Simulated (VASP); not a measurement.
Runs of VASP 6.6.1 on TiO. The structure is that of space group F-43m (No. 216), or close to it. The cells are those of the table. 

```csv
task,level,potentials or basis,U,cell,k mesh,cutoff (eV),grid for exact exchange (PRECFOCK),share of exact exchange,gap on the mesh (eV),pressure (GPa)
single point,LDA+U,"VASP PAW LDA potentials, release 64 (Ti_sv, O)",Ti d U = 1.0 eV,"a = 3.492 Å, angles 60.0°, 2 atoms",9 × 9 × 9,600,-,-,none,-28.4
relaxation of cell and atoms,PBEsol,"VASP PAW PBE potentials, release 64 (Ti_sv, O)",-,"relaxed to 2 GPa from a = 3.492 Å, angles 60.0°, 2 atoms",9 × 9 × 9,600,-,-,none,1.9
single point,PBEsol,"VASP PAW PBE potentials, release 64 (Ti_sv, O)",-,"a = 3.107 Å, angles 60.0°, 2 atoms",9 × 9 × 9,600,-,-,none,30.8
single point,PBE,"VASP PAW PBE potentials, release 64 (Ti_sv, O)",-,"a = 3.538 Å, angles 60.0°, 2 atoms",9 × 9 × 9,600,-,-,none,-23.6
single point,r2SCANh,"VASP PAW PBE potentials, release 64 (Ti_sv, O)",-,"a = 3.492 Å, angles 60.0°, 2 atoms",5 × 5 × 5,580,Normal,0.1,none,(a)
```

Alike in all rows: no spin polarisation; smearing fermi-dirac 0.05 eV.

Task: Estimate the missing entries.

Result: (a) -25.7.

Caveats: some runs use coarse meshes; the PAW data sets were made with another functional, which shifts forces and pressure a little (at least some runs); semilocal functionals often make such compounds metallic where correlation or magnetic order opens a gap, which also shifts bond lengths (at least some runs); the cell stands under tension (at least some runs); U without spin polarisation on a metal has little footing (at least some runs); the cell is relaxed towards a set pressure, so the run minimises the enthalpy, not the energy (at least some runs); the cell stands under pressure (at least some runs).

A gap of «none» marks levels without a gap at the run's occupations.

Wall time of the runs with 2 atoms in the input: LDA+U single point, 15 s; PBE single point, 18 s; PBEsol single point, 18 s; PBEsol cell relaxation, 60 s; r2SCANh single point, 24 min. They ran on one MPI rank of various AMD EPYC and Intel Xeon processors. Launch command: `mpirun -np 1 vasp_std > vasp.out`. Each time covers all that its run computed. The hosts were shared with other jobs.
